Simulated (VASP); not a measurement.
Write the native input for VASP 6.6.1 that does the following.

| Quantity | Value |
| --- | --- |
| Task | single point |
| Functional | PBEsol |
| Potentials or basis | VASP PAW PBE potentials, release 64 (Fe) |
| Cutoff | 520 eV |
| k mesh | 13 × 13 × 13 |
| Occupations | fermi-dirac, width 0.05 eV |
| Spin | no spin polarisation |
| Dipole correction | no |
| Further INCAR settings | ALGO = Normal; EDIFF = 1e-06; NBANDS = 10 |

The structure of Fe lies in POSCAR:

```
Fe
1.0
   -1.4430000000      1.4430000000      1.4430000000
    1.4430000000     -1.4430000000      1.4430000000
    1.4430000000      1.4430000000     -1.4430000000
Fe
1
Direct
    0.0000000000      0.0000000000      0.0000000000
```

The input as run:

INCAR

```
ALGO = Normal
EDIFF = 1E-6
ENCUT = 520
GGA = PS
ISIF = 2
ISMEAR = -1
LASPH = T
LCHARG = T
LELF = T
LREAL = F
LVHAR = T
LWAVE = F
NBANDS = 10
NELM = 60
PREC = Accurate
SIGMA = 0.05
```

KPOINTS

```
k-points
0
Gamma
  13 13 13
```

Potentials or basis: VASP PAW PBE potentials, release 64 (Fe).

Launch:

```sh
$ cat potpaw_PBE.64/Fe/POTCAR > POTCAR
$ mpirun -np 1 vasp_std > vasp.out
```

Results of the run:

* Pressure: -34.8 GPa
* Band gap on the k mesh: zero (band 4 reaches 5.92 eV, above the bottom of band 5 at 4.28 eV)

Caveat: the PAW data sets were made with another functional, which shifts forces and pressure a little; the run has no spin polarisation.

It took 25 s on 1 thread of AMD EPYC 7R13, on a shared host, peak memory 0.1 GiB.
